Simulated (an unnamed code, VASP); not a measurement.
# Ga3Se: VASP beside the unnamed code

```
Ga Se
1.0
     3.15526    0.00000    0.00000
     0.00000    3.15526    0.00000
     0.00000    0.00000    8.72914
Ga Se
3 1
Direct
  0.50000 0.50000 0.00000
  0.00000 0.00000 0.79041
  0.00000 0.00000 0.20959
  0.00000 0.00000 0.50000
```

Alike in both runs: task relaxation of cell and atoms; functional PBE; k mesh 14 × 14 × 6; occupations gaussian, width 0.1 eV; no spin polarisation.

|  | VASP | unnamed code |
| --- | --- | --- |
| version | VASP 6.6.1 | unnamed code |
| potentials or method | VASP PAW PBE potentials, release 64 (Ga_d, Se) | scalar-relativistic, plane waves, PAW |
| plane-wave cutoff (eV) | 600 | 420 |
| valence electrons in the cell | 45 | 55 |

The unnamed code gave:

```
gap on the k mesh at the Fermi level, each at its own relaxed structure (eV)  : none
relaxed volume (Å³/atom)                                                      : 20.42
relaxed length of the cell vector where the two differ most in proportion (Å) : 2.844
```

Problem. Estimate VASP's values.

Solution. gap on the k mesh at the Fermi level, each at its own relaxed structure (eV): none; relaxed volume (Å³/atom): 20.45; relaxed length of the cell vector where the two differ most in proportion (Å): 2.847.

A gap of «none» marks a metal or a gap that the smearing closes. VASP's potentials hold 45 valence electrons a cell and the unnamed code's 55, so a difference there can come from the potentials and not from the codes.

Cost of the runs:

|  | VASP | unnamed code |
| --- | --- | --- |
| wall time | not given | 6.2 min |
| run on | 1 core | 1 thread |
| processor | Intel Xeon Platinum 8488C (Sapphire Rapids) | Arm Neoverse V1 |
| launch command | `mpirun -np 1 vasp_std > vasp.out` | `dft run input.yaml --threads 1 --pin off --max-ram 2560MiB --backend cpu --events-out ev --progress --plain --runs-dir out` |

Each time is that of a single run on a shared host, so it is rough. The unnamed code's time covers its whole relaxation, of 14 steps. The unnamed code was a development build.
